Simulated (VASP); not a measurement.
Set up this calculation in VASP 6.6.1, as the native input.

```yaml
Task: single point
Functional: PBE
Potentials_or_basis: VASP PAW PBE potentials, release 64 (Ta_pv, Nb_sv, N)
Cutoff: 600 eV
k_mesh: 3 × 3 × 4
Occupations: gaussian, width 0.15 eV
Spin: no spin polarisation
Dipole_correction: no
Further_INCAR_settings: ALGO = Normal; EDIFF = 1e-06; NBANDS = 34
```

The structure of Ta2NbN3 lies in POSCAR:

```
Ta2NbN3
1.0
    5.1127844300      0.0000000028      0.0000000000
   -2.5563922175      4.4278011991      0.0000000000
    0.0000000000      0.0000000000      2.9029695276
Ta Nb N
2 1 3
Direct
    0.6666666667      0.3333333333      0.0000000000
    0.3333333333      0.6666666667      0.0000000000
    0.0000000000      0.0000000000      0.0000000000
    0.3389136756      0.0000000000      0.5000000000
    0.6610863244      0.6610863244      0.5000000000
    0.0000000000      0.3389136756      0.5000000000
```

One way to write it, as run:

INCAR

```
PREC = Accurate
ENCUT = 600
EDIFF = 1E-6
ISMEAR = 0
SIGMA = 0.15
LREAL = F
LASPH = T
NELM = 120
ALGO = Normal
ISIF = 2
LWAVE = F
LCHARG = T
GGA = PE
LELF = T
LVHAR = T
NBANDS = 34
GGA_COMPAT = F
```

KPOINTS

```
regular mesh
0
Gamma
  3 3 4
```

Potentials or basis: VASP PAW PBE potentials, release 64 (Ta_pv, Nb_sv, N).

Command:

```console
$ cat potpaw_PBE.64/Ta_pv/POTCAR potpaw_PBE.64/Nb_sv/POTCAR potpaw_PBE.64/N/POTCAR > POTCAR
$ mpirun -np 1 vasp_std > vasp.out
```

It gave:

* Pressure: -0.1 GPa
* Largest force: 0.087 eV/Å
* Band gap on the k mesh: zero (bands 25 and 26 overlap by 0.22 eV)

Caveat: the k points lie up to 0.54 Å⁻¹ apart; spin-orbit coupling is left out, which moves the levels of the heavy elements.

It took 34 s on 1 thread of AMD EPYC (Zen 3), with other jobs on the host, peak memory 0.17 GiB.
